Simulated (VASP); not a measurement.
# InP4 (P1) in VASP: further runs, part 2 of 2

VASP 6.6.1. The steps go on from the part before.

## (4) Single point, PBEsol (atoms taken out, then relaxed in part)

File INCAR:

```
SYSTEM = InP4
PREC = Accurate
ENCUT = 520
EDIFF = 1E-6
ISMEAR = 0
SIGMA = 0.1
LREAL = Auto
LASPH = .TRUE.
NELM = 100
ALGO = Normal
ISIF = 2
LWAVE = .FALSE.
LCHARG = .TRUE.
GGA = PS
LELF = .TRUE.
LVHAR = .TRUE.
ISYM = 0
NBANDS = 62
```

File KPOINTS:

```
regular mesh
0
G
  4 4 3
  0 0 0
```

File POSCAR:

```
InP4
1.0
    3.6732989081     -6.3700709561     -0.0169703440
    7.3531983435      0.0038222193     -0.0165989245
    3.6610962352     -2.1133454918      6.3933002965
In P
3 12
Direct
    0.3661929749      0.3671907558      0.8993795336
    0.6404052603      0.6414328038      0.0776695685
    0.1376336399      0.1383723626      0.5841420351
    0.8803021972      0.8813578960      0.9150365928
    0.3820785901      0.3829860871      0.4064744193
    0.3210696706      0.8807692160      0.9161700372
    0.8229467709      0.3841656208      0.4085050019
    0.8796676834      0.3221797282      0.9162246755
    0.3833757883      0.8236514753      0.4085212863
    0.6218090546      0.6225468719      0.5874073067
    0.1190738473      0.1200576211      0.0940149754
    0.6192918455      0.1717308772      0.5864841873
    0.1191483058      0.6669096908      0.0933144900
    0.1706535680      0.6202724362      0.5863759265
    0.6659653293      0.1200941236      0.0933727842
```

Potentials or basis: VASP PAW PBE potentials, release 64 (In_d, P).

Launch:

```bash
cat potpaw_PBE.64/In_d/POTCAR potpaw_PBE.64/P/POTCAR > POTCAR
mpirun -np 1 vasp_std > vasp.out
```

OUTCAR:

```text
SYSTEM = InP4
   PREC = Accurate
   ENCUT = 520
   EDIFF = 1E-6
   ISMEAR = 0
   LREAL = Auto
   LASPH = .TRUE.
   NELM = 100
   ISIF = 2
   GGA = PS
   ISYM = 0

 ion  position               nearest neighbor table
   1  0.366  0.367  0.899-  13 2.63  15 2.63  11 2.64  12 2.76  14 2.77  10 2.78
   2  0.640  0.641  0.078-   4 2.59   8 2.59   6 2.59   9 2.82   7 2.82   5 2.84
   3  0.138  0.138  0.584-   5 2.62   7 2.63   9 2.63   6 2.83   8 2.83   4 2.83
   4  0.880  0.881  0.915-  15 2.21  13 2.22   2 2.59   3 2.83
   5  0.382  0.383  0.406-  12 2.21  14 2.21   3 2.62   2 2.84
   6  0.321  0.881  0.916-  13 2.21  11 2.22   2 2.59   3 2.83
   7  0.823  0.384  0.409-  12 2.22  10 2.22   3 2.63   2 2.82
   8  0.880  0.322  0.916-  15 2.21  11 2.22   2 2.59   3 2.83
   9  0.383  0.824  0.409-  14 2.22  10 2.22   3 2.63   2 2.82
  10  0.622  0.623  0.587-   7 2.22   9 2.22   1 2.78
  11  0.119  0.120  0.094-   6 2.22   8 2.22   1 2.64
  12  0.619  0.172  0.586-   5 2.21   7 2.22   1 2.76
  13  0.119  0.667  0.093-   6 2.21   4 2.22   1 2.63
  14  0.171  0.620  0.586-   5 2.21   9 2.22   1 2.77
  15  0.666  0.120  0.093-   8 2.21   4 2.21   1 2.63

IMPORTANT INFORMATION: All symmetrisations will be switched off!
NOSYMM: (Re-)initialisation of all symmetry stuff for point group C_1.

----------------------------------------------------------------------------------------

                                     Primitive cell

  volume of cell :     300.0767

  direct lattice vectors                    reciprocal lattice vectors
     3.673298908 -6.370070956 -0.016970344    -0.000035466 -0.156866488 -0.051832891
     7.353198343  0.003822219 -0.016598925     0.135837414  0.078468719 -0.051848391
     3.661096235 -2.113345492  6.393300296     0.000352581 -0.000212657  0.156141539

  length of vectors
     7.353313324  7.353218072  7.664472812     0.165208186  0.165219244  0.156142082

  position of ions in fractional coordinates (direct lattice)
     0.366192975  0.367190756  0.899379534
     0.640405260  0.641432804  0.077669568
     0.137633640  0.138372363  0.584142035
     0.880302197  0.881357896  0.915036593
     0.382078590  0.382986087  0.406474419
     0.321069671  0.880769216  0.916170037
     0.822946771  0.384165621  0.408505002
     0.879667683  0.322179728  0.916224675
     0.383375788  0.823651475  0.408521286
     0.621809055  0.622546872  0.587407307
     0.119073847  0.120057621  0.094014975
     0.619291846  0.171730877  0.586484187
     0.119148306  0.666909691  0.093314490
     0.170653568  0.620272436  0.586375926
     0.665965329  0.120094124  0.093372784

  ion indices of the primitive-cell ions
   primitive index   ion index
                 1           1
                 2           2
                 3           3
                 4           4
                 5           5
                 6           6
                 7           7
                 8           8
                 9           9
                10          10
                11          11
                12          12
                13          13
                14          14
                15          15

----------------------------------------------------------------------------------------

 KPOINTS: regular mesh

Automatic generation of k-mesh.
 Grid dimensions read from file:
 generate k-points for:    4    4    3

 Generating k-lattice:

[... 51 lines left out ...]
 SYSTEM =  InP4
   PREC   = accura    normal or accurate (medium, high low for compatibility)
   ISTART =      0    job   : 0-new  1-cont  2-samecut
   ICHARG =      2    charge: 1-file 2-atom 10-const
   ISPIN  =      1    spin polarized calculation?
   LNONCOLLINEAR =      F non collinear calculations
   LSORBIT =      F    spin-orbit coupling
   LASPH  =      T    aspherical Exc in radial PAW
   ENCUT  =  520.0 eV  38.22 Ry    6.18 a.u.  13.67 13.67 14.25*2*pi/ulx,y,z
   NELM   =    100;   NELMIN=  2; NELMDL= -5     # of ELM steps
   EDIFF  = 0.1E-05   stopping-criterion for ELM
   LREAL  =      T    real-space projection
   EDIFFG = 0.1E-04   stopping-criterion for IOM
   NSW    =      0    number of steps for IOM
   IBRION =     -1    ionic relax: 0-MD 1-quasi-New 2-CG
   NFREE  =      0    steps in history (QN), initial steepest desc. (CG)
   ISIF   =      2    stress and relaxation
   ISYM   =      0    0-nonsym 1-usesym 2-fastsym
   POTIM  = 0.5000    time-step for ionic-motion
   TEBEG  =    0.0;   TEEND  =   0.0 temperature during run
   PSTRESS=    0.0 pullay stress
   NELECT =      99.0000    total number of electrons
   NUPDOWN=      -1.0000    fix difference up-down
   EMIN   =  10.00;   EMAX   =-10.00  energy-range for DOS
   EFERMI =   0.00;   METHOD = LEGACY
   ISMEAR =     0;   SIGMA  =   0.10  broadening in eV -4-tet -1-fermi 0-gaus
   EFERMI_NEDOS =   21; number of points for ismear=-14 and -15
   IALGO  =     38    algorithm
   IMIX   =      4    mixing-type and parameters
     AMIX     =   0.40;   BMIX     =  1.00
     AMIX_MAG =   1.60;   BMIX_MAG =  1.00
  volume/ion in A,a.u.               =      20.01       135.00
  Fermi-wavevector in a.u.,A,eV,Ry     =   1.131208  2.137673 17.410445  1.279632
  Thomas-Fermi vector in A             =   2.267906
   LORBIT       =      0    0 simple, 1 ext, 2 COOP (PROOUT), +10 PAW based schemes
   GGA     = PS    functional components
   LHFCALC =     F    Hartree Fock is set to
   AEXX    =    0.0000 exact exchange contribution
   IVDW    =     0    specifies the selected vdW correction
   LEPSILON=     F    determine dielectric tensor
   LRPA    =     F    only Hartree local field effects (RPA)
 non-spin polarized calculation
 Gauss-broadening in eV      SIGMA  =   0.10
  energy-cutoff  :      520.00
  volume of cell :      300.08
 maximum number of plane-waves:      8105
 NGX is ok and might be reduce to    56

 number of electron      99.0000001 magnetization

 Free energy of the ion-electron system (eV)
  ---------------------------------------------------
  ext. energy  EPLUGINS =         0.00000000
  ---------------------------------------------------
  free energy    TOTEN  =       -77.10820795 eV

  energy without entropy =      -77.08038499  energy(sigma->0) =      -77.09429647

 E-fermi :   6.1827     XC(G=0): -10.1704

 val. band max:        6.1770421714   @ k =  -0.2500   0.2500   0.3333
 cond. band min:       6.2066930102   @ k =   0.2500   0.5000   0.0000
 fundamental gap:      0.0296508387
 Fermi energy:         6.1827332221

 k-point     1 :       0.0000    0.0000    0.0000
  band No.  band energies     occupation
      1      -8.1860      2.00000
      2      -8.1856      2.00000
      3      -8.0998      2.00000
      4      -8.0549      2.00000
      5      -8.0543      2.00000
      6      -8.0259      2.00000
[... 1525 lines left out ...]
     60       9.9907      0.00000
     61      10.0569      0.00000

 [... further k-points ...]

 [bands above 61 left out]

------------------------ aborting loop because EDIFF is reached ----------------------------------------

  FORCE on cell =-STRESS in cart. coord.  units (eV):
  Direction    XX          YY          ZZ          XY          YZ          ZX
  --------------------------------------------------------------------------------------
  -------------------------------------------------------------------------------------
  Total       -0.0855953     -0.0864217      0.2882358     -0.0078852     -0.0239902      0.0552754
  in kB       -0.4570128     -0.4614250      1.5389559     -0.0421007     -0.1280889      0.2951280
  external PRESSURE =       0.2068394 kB  Pullay stress =       0.0000000 kB

 VOLUME and BASIS-vectors are now :
 -----------------------------------------------------------------------------
  energy-cutoff  :      520.00
  volume of cell :      300.08
      direct lattice vectors                 reciprocal lattice vectors
     3.673298908 -6.370070956 -0.016970344    -0.000035466 -0.156866488 -0.051832891
     7.353198343  0.003822219 -0.016598925     0.135837414  0.078468719 -0.051848391
     3.661096235 -2.113345492  6.393300296     0.000352581 -0.000212657  0.156141539

 POSITION                                       TOTAL-FORCE (eV/Angst)
 -----------------------------------------------------------------------------------
      7.33788     -4.23197      5.73769         0.004054      0.001664     -0.031235
      7.35334     -4.24112      0.47505         0.013435     -0.002585     -0.006886
      3.66165     -2.11070      3.72996        -0.006328     -0.003601      0.003998
     13.06445     -7.53801      5.82054        -0.007724      0.003555      0.012019
      5.70780     -3.29142      2.58587         0.028286     -0.015577      0.025594
     11.01004     -3.97805      5.83728        -0.005906      0.025558      0.010550
      7.34335     -6.10407      2.59135         0.002273      0.019683      0.020868
      8.95472     -7.53861      5.83742        -0.028858     -0.011216      0.006891
      8.96036     -3.30233      2.59162        -0.015617     -0.009379      0.022266
      9.01236     -5.19998      3.73459        -0.029578      0.016741     -0.011948
      1.66440     -0.95674      0.59705        -0.007335      0.004634      0.000323
      5.68479     -5.18372      3.73621        -0.000460     -0.008618     -0.029530
      5.68322     -0.95364      0.58350         0.033926      0.006009      0.004017
      7.33463     -2.32392      3.73569         0.008107      0.003026     -0.029749
      3.67121     -4.43912      0.58367         0.011724     -0.029893      0.002824
 -----------------------------------------------------------------------------------
    total drift:                                0.000164     -0.001528     -0.000751

  FREE ENERGIE OF THE ION-ELECTRON SYSTEM (eV)
  ---------------------------------------------------
  free  energy   TOTEN  =       -77.1082079514 eV

  energy  without entropy=      -77.0803849910  energy(sigma->0) =      -77.09429647
```

Wall time 11 min (1 thread of Intel Xeon 6975P-C (Granite Rapids), shared host); peak memory 0.59 GiB.

What came out:

```yaml
Free_energy: -77.1082 eV
Pressure: 0.0 GPa
Largest_force: 0.041 eV/Å
Band_gap_on_the_k_mesh: zero (an odd number of electrons rules out a gap without spin polarisation)
```

Forces in eV/Å, atoms in the order of the input:
```
In   0.004  0.002 -0.031
In   0.013 -0.003 -0.007
In  -0.006 -0.004  0.004
P   -0.008  0.004  0.012
P    0.028 -0.016  0.026
P   -0.006  0.026  0.011
P    0.002  0.020  0.021
P   -0.029 -0.011  0.007
P   -0.016 -0.009  0.022
P   -0.030  0.017 -0.012
P   -0.007  0.005  0.000
P    0.000 -0.009 -0.030
P    0.034  0.006  0.004
P    0.008  0.003 -0.030
P    0.012 -0.030  0.003
```

Stress tensor (GPa, compression positive):
```
-0.05  0.00  0.03
 0.00 -0.05 -0.01
 0.03 -0.01  0.15
```

Levels at points of the mesh, in eV from the Fermi level:
```
           k point  band 46  band 47  band 48  band 49  band 50  band 51  band 52  band 53  band 54  band 55
(0.00, 0.00, 0.00)    -0.18    -0.15     0.25     0.42     0.43     0.64     0.66     1.61     2.00     2.00
(0.50, 0.00, 0.00)    -1.17    -1.09    -0.53    -0.51     0.09     0.29     1.71     1.74     2.52     2.97
(0.00, 0.50, 0.00)    -1.17    -1.09    -0.53    -0.51     0.09     0.29     1.71     1.74     2.52     2.97
(0.50, 0.50, 0.00)    -0.92    -0.77    -0.75    -0.32    -0.31     0.68     0.85     1.65     2.06     2.39
```

Caveat: the cell differs from its parent crystal (atoms taken out, then relaxed in part); the PAW data sets were made with another functional, which shifts forces and pressure a little; spin-orbit coupling is left out, which moves the levels of the heavy elements; an odd number of electrons without spin polarisation forces a metal; a magnetic or distorted state may lie lower.

## (5) The runs side by side

| cell | k mesh | gap on the mesh (eV) | pressure (GPa) | largest force (eV/Å) |
| --- | --- | --- | --- | --- |
| a = 7.300, b = 7.300, c = 7.598 Å, angles 61.5, 61.6, 61.0°, 15 atoms, atomic positions A | 2 × 2 × 2, shifted | none | 0.0 | 0.05 |
| a = 7.297, b = 7.297, c = 7.598 Å, angles 61.6, 61.6, 61.1°, 15 atoms, atomic positions B | 2 × 2 × 2, shifted | none | 0.0 | 0.04 |
| a = 7.353, b = 7.353, c = 7.664 Å, angles 61.6, 61.6, 60.1°, 15 atoms, atomic positions C | 4 × 4 × 3 | none | 0.0 | 0.04 |

Alike in all rows: task single point; level PBEsol; potentials or basis VASP PAW PBE potentials, release 64 (In_d, P); no spin polarisation; cutoff (eV) 520; smearing gaussian 0.1 eV.

Caveats: some runs use coarse meshes; the PAW data sets were made with another functional, which shifts forces and pressure a little; spin-orbit coupling is left out, which moves the levels of the heavy elements; an odd number of electrons without spin polarisation forces a metal; a magnetic or distorted state may lie lower.

Total energies depend on the potentials used, so only differences within one code and one set of settings carry meaning.

The gap in the log of VASP goes by the Fermi energy; the results here count the filled bands.